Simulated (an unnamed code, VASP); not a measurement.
**CuW in VASP and in the unnamed code**

The input INCAR:

```
PREC     = Accurate       # precision mode
ENCUT    = 600            # plane-wave cutoff, eV
EDIFF    = 1E-6           # SCF threshold, eV
ISMEAR   = 0              # smearing method
SIGMA    = 0.1            # smearing width, eV
LREAL    = False          # projectors in reciprocal space
LASPH    = True           # aspherical terms in the spheres
NELM     = 60             # most SCF steps
ALGO     = Normal         # electronic algorithm
ISIF     = 3              # what is computed and relaxed
LWAVE    = False          # write WAVECAR
LCHARG   = False          # write CHGCAR
GGA      = PE             # functional
IBRION   = 2              # ionic algorithm
NSW      = 90             # ionic steps
EDIFFG   = -0.04          # ionic threshold
```

Contents of KPOINTS:

```
regular mesh
0
Gamma
  6 6 4
```

The input POSCAR:

```
CuW
1.0
    3.5984823600      0.0000000000      0.0000000000
   -1.7992411800      3.1163771400      0.0000000000
    0.0000000000      0.0000000000      5.8719552300
Cu W
2 2
Direct
    0.3333333300      0.6666666700      0.2500000000
    0.6666666700      0.3333333300      0.7500000000
    0.0000000000      0.0000000000      0.0000000000
    0.0000000000      0.0000000000      0.5000000000
```

Input for the unnamed code:

```yaml
crystal:
  lattice:
    - [3.59848236, 0.0, 0.0]
    - [-1.79924118, 3.11637714, 0.0]
    - [0.0, 0.0, 5.87195523]
  atoms:
    - { symbol: Cu, position: [0.33333333, 0.66666667, 0.25] }
    - { symbol: Cu, position: [0.66666667, 0.33333333, 0.75] }
    - { symbol: W, position: [0.0, 0.0, 0.0] }
    - { symbol: W, position: [0.0, 0.0, 0.5] }
basis:
  ecutwfc: 420
kpoints:
  mp_grid: { grid: [6, 6, 4] }
hamiltonian:
  xc: pbe
scf:
  occupations: { method: gaussian, width: 0.1 }
  lower_state_search: "off"
output:
  forces: true
  stress: true
  eigenvalues: true
relax:
  adjacent_minimum: "off"
  f_tol: 0.04
  max_steps: 70
  cell: { stress_tol: 0.4 }
```

Alike in both runs: task relaxation of cell and atoms; functional PBE; k mesh 6 × 6 × 4; occupations gaussian, width 0.1 eV; no spin polarisation.

|  | VASP | unnamed code |
| --- | --- | --- |
| version | VASP 6.6.1 | unnamed code |
| potentials or method | VASP PAW PBE potentials, release 64 (Cu, W_sv) | scalar-relativistic, plane waves, PAW |
| plane-wave cutoff (eV) | 600 | 420 |
| valence electrons in the cell | 50 | 66 |

VASP gave:

| Quantity | Value |
| --- | --- |
| gap on the k mesh at the Fermi level, each at its own relaxed structure (eV) | none |
| relaxed volume (Å³/atom) | 15.94 |
| relaxed length of the cell vector where the two differ most in proportion (Å) | 5.792 |

Q: Which values does the unnamed code return?

A: gap on the k mesh at the Fermi level, each at its own relaxed structure (eV): none; relaxed volume (Å³/atom): 15.95; relaxed length of the cell vector where the two differ most in proportion (Å): 5.729.

A gap of «none» marks a metal or a gap that the smearing closes. VASP's potentials hold 50 valence electrons a cell and the unnamed code's 66, so a difference there can come from the potentials and not from the codes.

Neither program's run includes spin-orbit coupling.

Cost of the runs:

- unnamed code: 17 s of wall time on 1 thread of an Intel Xeon Platinum 8259CL (Skylake/Cascade Lake), started by `dft run input.yaml --threads 1 --pin off --max-ram 2560MiB --backend cpu --events-out ev --progress --plain --runs-dir out`.

Each time is that of a single run on a shared host, so it is rough. The unnamed code's time covers its whole relaxation, of 5 steps. The unnamed code was a development build. These times show the scale of the cost.
